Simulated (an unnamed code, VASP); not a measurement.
# One calculation of BAs, two programs

The input INCAR:

```
SYSTEM = BAs
ALGO = Normal
EDIFF = 1E-7
EDIFFG = -0.002
ENCUT = 500
GGA = CA
GGA_COMPAT = .False.
IBRION = 2
ISIF = 3
ISMEAR = 0
LASPH = .True.
LCHARG = .False.
LREAL = .False.
LWAVE = .False.
NELM = 120
NELMIN = 4
NSW = 100
PREC = Accurate
SIGMA = 0.02
```

KPOINTS

```
k-points
0
Gamma
  10 10 10
  0 0 0
```

Contents of POSCAR:

```
BAs
1.0
    0.0000000000      2.3850000000      2.3850000000
    2.3850000000      0.0000000000      2.3850000000
    2.3850000000      2.3850000000      0.0000000000
B As
1 1
Direct
    0.0000000000      0.0000000000      0.0000000000
    0.2500000000      0.2500000000      0.2500000000
```

Input for the unnamed code:

```yaml
crystal:
  lattice:
    - [0.0, 2.385, 2.385]
    - [2.385, 0.0, 2.385]
    - [2.385, 2.385, 0.0]
  atoms:
    - { symbol: B, position: [0.0, 0.0, 0.0] }
    - { symbol: As, position: [0.25, 0.25, 0.25] }
basis:
  ecutwfc: 420
kpoints:
  mp_grid: { grid: [10, 10, 10] }
hamiltonian:
  xc: lda
  pseudopotentials: { kind: paw, paw: { folder: soft_1 } }
scf:
  occupations: { method: gaussian, width: 0.02 }
output:
  forces: true
  stress: true
  eigenvalues: true
  write_density: true
  write_potential: true
  elf: true
  volumetric_format: npy
relax:
  adjacent_minimum: "off"
  f_tol: 0.002
  max_steps: 80
  cell: { stress_tol: 0.02 }
```

Alike in both runs: task relaxation of cell and atoms; functional LDA; k mesh 10 × 10 × 10; occupations gaussian, width 0.02 eV; no spin polarisation.

```csv
,VASP,unnamed code
version,VASP 6.6.1,unnamed code
potentials or method,"VASP PAW LDA potentials, release 64 (B, As), cutoff 500 eV","scalar-relativistic, plane waves, PAW"
valence electrons in the cell,8,18
```

|  | VASP | unnamed code | unnamed code less VASP |
| --- | --- | --- | --- |
| gap on the k mesh at the Fermi level, each at its own relaxed structure (eV) | 1.10 | 1.11 | +0.003 |
| relaxed volume (Å³/atom) | 13.33 | 13.24 | -0.088 |
| relaxed cell length with the largest relative difference (Å) | 3.353 | 3.346 | -0.0074 |

LDA's correlation is that of Perdew and Zunger in VASP and of Perdew and Wang (1992) in the unnamed code. VASP's potentials hold 8 valence electrons a cell and the unnamed code's 18, so a difference there can come from the potentials and not from the codes.

Time and hardware:

|  | unnamed code | VASP |
| --- | --- | --- |
| wall time | 2 s | not given |
| run on | 4 threads | 1 core |
| processor | Intel Xeon 6975P-C (Granite Rapids) | Intel Xeon 8259CL |
| launch command | `dft run input.yaml --threads 4 --pin off --max-ram 10240MiB --backend cpu --events-out ev --progress --plain --runs-dir out` | `mpirun -np 1 vasp_std > vasp.out` |

Each time is that of a single run on a shared host, so it is rough. The unnamed code's time covers its whole relaxation, of 5 steps. The unnamed code was a development build. These times show the scale of the cost.
